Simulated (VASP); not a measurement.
# LiAcO2 (R-3m) in VASP: a series of runs, part 2 of 2

VASP 6.6.1. The steps go on from the part before.

**4. Relaxation of shape and atoms at fixed volume, PBE**

This run uses another cell than the first one, of 16.11 Å³/atom.

INCAR reads:

```
PREC     = Accurate       # precision mode
ENCUT    = 600            # plane-wave cutoff, eV
EDIFF    = 1E-7           # SCF threshold, eV
ISMEAR   = 0              # smearing method
SIGMA    = 0.05           # smearing width, eV
LREAL    = F              # projectors in reciprocal space
LASPH    = T              # aspherical terms in the spheres
NELM     = 100            # most SCF steps
ALGO     = Normal         # electronic algorithm
ISIF     = 4              # what is computed and relaxed
LWAVE    = F              # write WAVECAR
LCHARG   = F              # write CHGCAR
GGA      = PE             # functional
IBRION   = 2              # ionic algorithm
NSW      = 60             # ionic steps
EDIFFG   = -0.01          # ionic threshold
```

KPOINTS reads:

```
regular mesh
0
Gamma
  8 8 8
```

POSCAR reads:

```
LiAcO2
1.0
    1.8964929603      1.0949407210      5.1719502811
   -1.8964929603      1.0949407210      5.1719502811
    0.0000000000     -2.1898814425      5.1719502810
Li Ac O
1 1 2
Direct
    0.5000000000      0.5000000000      0.5000000000
    0.0000000000      0.0000000000      0.0000000000
    0.2524995587      0.2524995587      0.2524995587
    0.7475004413      0.7475004413      0.7475004413
```

Potentials or basis: VASP PAW PBE potentials, release 64 (Li_sv, Ac, O).

On the command line:

```
> cat potpaw_PBE.64/Li_sv/POTCAR potpaw_PBE.64/Ac/POTCAR potpaw_PBE.64/O/POTCAR > POTCAR
> mpirun -np 1 vasp_std > vasp.out
```

OUTCAR:

```text
PREC = Accurate
   ENCUT = 600
   EDIFF = 1E-7
   ISMEAR = 0
   LREAL = F
   LASPH = T
   NELM = 100
   ISIF = 4
   GGA = PE
   IBRION = 2
   NSW = 60
   EDIFFG = -0.01

 ion  position               nearest neighbor table
   1  0.500  0.500  0.500-
   2  0.000  0.000  0.000-   4 2.52   4 2.52   3 2.52   3 2.52   4 2.52   3 2.52
   3  0.252  0.252  0.252-   2 2.52   2 2.52   2 2.52
   4  0.748  0.748  0.748-   2 2.52   2 2.52   2 2.52

  LATTYP: Found a trigonal (rhomboedric) cell.
 ALAT       =     5.6164624490
 COS(alpha) =     0.7719622504
[... 728 lines left out ...]
  --------------------------------------------------------------------------------------
  -------------------------------------------------------------------------------------
  Total       -0.1834698     -0.1834698     -0.1632024      0.0000000     -0.0000000     -0.0000000
  in kB       -4.5617119     -4.5617119     -4.0577900      0.0000000     -0.0000000     -0.0000000
  external PRESSURE =      -4.3937379 kB  Pullay stress =       0.0000000 kB

 VOLUME and BASIS-vectors are now :
 -----------------------------------------------------------------------------
  energy-cutoff  :      600.00
  volume of cell :       64.44
      direct lattice vectors                 reciprocal lattice vectors
     1.896263987  1.094808523  5.173199378     0.263676368  0.152233622  0.064434658
    -1.896263987  1.094808523  5.173199378    -0.263676368  0.152233622  0.064434658
    -0.000000000 -2.189617047  5.173199378     0.000000000 -0.304467244  0.064434658

 POSITION                                       TOTAL-FORCE (eV/Angst)
 -----------------------------------------------------------------------------------
     -0.00000     -0.00000      7.75980         0.000000     -0.000000     -0.000000
     -0.00000     -0.00000     15.51960        -0.000000     -0.000000     -0.000000
     -0.00000     -0.00000      3.91821         0.000000      0.000000     -0.005649
     -0.00000     -0.00000     11.60139        -0.000000     -0.000000      0.005649
 -----------------------------------------------------------------------------------
    total drift:                                0.000000      0.000000     -0.000000

  FREE ENERGIE OF THE ION-ELECTRON SYSTEM (eV)
  ---------------------------------------------------
  free  energy   TOTEN  =       -25.9187738018 eV

  energy  without entropy=      -25.9187738018  energy(sigma->0) =      -25.91877380

 reached required accuracy - stopping structural energy minimisation
```

OSZICAR:

```text
N       E                     dE             d eps       ncg     rms          rms(c)
DAV:   1     0.308412939020E+03    0.30841E+03   -0.12962E+04  2210   0.170E+03
DAV:   2     0.162313882073E+02   -0.29218E+03   -0.28614E+03  3114   0.406E+02
DAV:   3    -0.261583193938E+02   -0.42390E+02   -0.36389E+02  2787   0.151E+02
[... 13 lines left out ...]
       N       E                     dE             d eps       ncg     rms          rms(c)
DAV:   1    -0.259187737896E+02   -0.13106E-04   -0.29931E-03  2321   0.470E-01    0.186E-02
DAV:   2    -0.259187754546E+02   -0.16651E-05   -0.58688E-05  3320   0.752E-02    0.112E-02
DAV:   3    -0.259187738619E+02    0.15927E-05   -0.35481E-06  3451   0.182E-02    0.367E-03
DAV:   4    -0.259187738018E+02    0.60182E-07   -0.56574E-07  3144   0.601E-03
   2 F= -.25918774E+02 E0= -.25918774E+02  d E =-.132009E-04
```

It took 2.1 min on 1 thread of Intel Xeon 6975P-C (Granite Rapids), shared host; peak memory 0.42 GiB.

Results:

```yaml
Free_energy: -25.9188 eV
Energy_gained_by_relaxing: 0.0 meV/atom
Ionic_steps: 2
Pressure_after_relaxing: -0.4 GPa
Largest_force_after_relaxing: 0.006 eV/Å
Band_gap_on_the_k_mesh: 3.18 eV (least direct gap 3.91 eV)
```

Forces on the atoms (eV/Å):
```
Li   0.000  0.000  0.000
Ac   0.000  0.000  0.000
O    0.000  0.000 -0.006
O    0.000  0.000  0.006
```

Final structure:
```
Li Ac O
1.0
     1.89626    1.09481    5.17320
    -1.89626    1.09481    5.17320
     0.00000   -2.18962    5.17320
Li Ac O
1 1 2
Cartesian
  0.0000 0.0000 7.7598
  0.0000 0.0000 15.5196
  0.0000 0.0000 3.9182
  0.0000 0.0000 11.6014
```

Caveat: the cutoff is under 1.25 times the usual one of these potentials, so pressure, stress and relaxed cells hold a basis-set (Pulay) error; spin-orbit coupling is left out, which moves the levels of the heavy elements.

**5. Overview**

| task | cell | k mesh | cutoff (eV) | gap on the mesh (eV) |
| --- | --- | --- | --- | --- |
| single point | a = 7.139 Å, angles 30.4°, 4 atoms, atomic positions A | 6 × 6 × 6 | 520 | 2.11 |
| single point | a = 5.618 Å, angles 39.5°, 4 atoms, atomic positions B | 8 × 8 × 8 | 520 | 3.17 |
| relaxation of shape and atoms at fixed volume | relaxed from a = 5.616 Å, angles 39.5°, 4 atoms, atomic positions C | 8 × 8 × 8 | 600 | 3.18 |

Alike in all rows: level PBE; potentials or basis VASP PAW PBE potentials, release 64 (Li_sv, Ac, O); no spin polarisation; smearing gaussian 0.05 eV.

Caveats: the cutoff is under 1.25 times the usual one of these potentials, so pressure, stress and relaxed cells hold a basis-set (Pulay) error; spin-orbit coupling is left out, which moves the levels of the heavy elements.

Total energies depend on the potentials used, so only differences within one code and one set of settings carry meaning.
